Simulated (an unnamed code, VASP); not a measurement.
## CaSe: VASP beside the unnamed code

The input POSCAR:

```
CaSe
1.0
    5.0056779919      0.0000000000      0.0000000000
   -2.5028389960      4.3350443042      0.0000000000
    0.0000000000      0.0000000000      5.8755389764
Ca Se
2 2
Direct
    0.3333333333      0.6666666667      0.2500000000
    0.6666666667      0.3333333333      0.7500000000
    0.6666666667      0.3333333333      0.2500000000
    0.3333333333      0.6666666667      0.7500000000
```

INCAR.step1

```
SYSTEM = CaSe
PREC = Accurate
ENCUT = 520
EDIFF = 1E-5
ISMEAR = 0
SIGMA = 0.01
LREAL = .FALSE.
LASPH = .TRUE.
NELM = 100
ALGO = Normal
ISIF = 2
LWAVE = .TRUE.
LCHARG = .FALSE.
GGA = PE
NBANDS = 24
KPAR = 2
```

The input INCAR.step2:

```
SYSTEM = CaSe
PREC = Accurate
ENCUT = 520
EDIFF = 1E-6
ISMEAR = 0
SIGMA = 0.01
LREAL = .FALSE.
LASPH = .TRUE.
NELM = 100
ALGO = Normal
ISIF = 2
LWAVE = .FALSE.
LCHARG = .FALSE.
GGA = PE
LHFCALC = .TRUE.
AEXX = 0.15
HFSCREEN = 0.2078
PRECFOCK = Normal
ISTART = 1
NBANDS = 24
KPAR = 2
```

KPOINTS

```
Automatic mesh
0
G
  6 6 2
  0 0 0
```

Input for the unnamed code:

```yaml
crystal:
  lattice:
    - [5.0056779919, 0.0, 0.0]
    - [-2.502838996, 4.3350443042, 0.0]
    - [0.0, 0.0, 5.8755389764]
  atoms:
    - { symbol: Ca, position: [0.3333333333, 0.6666666667, 0.25] }
    - { symbol: Ca, position: [0.6666666667, 0.3333333333, 0.75] }
    - { symbol: Se, position: [0.6666666667, 0.3333333333, 0.25] }
    - { symbol: Se, position: [0.3333333333, 0.6666666667, 0.75] }
kpoints:
  mp_grid: { grid: [6, 6, 2] }
hamiltonian:
  xc:
    exchange: pbe
    correlation: pbe
    exx: { coeff: 0.15, omega: 0.2078 }
scf:
  occupations: { method: fixed }
  n_extra_bands: 5
output:
  forces: true
  stress: true
  eigenvalues: true
```

Alike in both runs: task single point; functional PBE-based screened hybrid with a share of 0.15 of exact exchange and HFSCREEN = 0.2078; k mesh 6 × 6 × 2; no spin polarisation.

|  | VASP | unnamed code |
| --- | --- | --- |
| version | VASP 6.6.1 | unnamed code |
| potentials or method | VASP PAW PBE potentials, release 64 (Ca_sv, Se) | plane waves |
| plane-wave cutoff (eV) | 520 | 420 |
| occupations | gaussian, width 0.01 eV | fixed |
| valence electrons in the cell | 32 | 52 |

|  | VASP | unnamed code | unnamed code less VASP |
| --- | --- | --- | --- |
| gap on the k mesh at the Fermi level (eV) | 3.04 | 3.04 | -0.002 |
| pressure (GPa) | 0.5 | 0.5 | -0.08 |
| traceless stress, the component that is largest in VASP (GPa) | 0.30 | 0.30 | -0.004 |

VASP's potentials were made for PBE, not for PBE-based screened hybrid. VASP's potentials hold 32 valence electrons a cell and the unnamed code's 52, so a difference there can come from the potentials and not from the codes. The unnamed code's warnings: stress exchange threshold loose, stress scf threshold loose.

The k mesh is coarse, so the values compare programs but aren't converged.

How long it took:

|  | VASP | unnamed code |
| --- | --- | --- |
| wall time | not given | 20 s |
| run on | 2 cores (one MPI rank each) | 4 threads |
| processor | Intel Xeon Platinum 8375C (Ice Lake) | Intel Xeon 6975P-C (Granite Rapids) |
| launch command | `mpirun -np 2 vasp_std > vasp.out` | `dft run input.yaml --threads 4 --pin off --max-ram 3686MiB --backend cpu --events-out ev --progress --plain --runs-dir out` |

Each time is that of a single run on a shared host, so it is rough. A run may also have computed things that aren't shown. The unnamed code was a development build. These times show the scale of the cost.
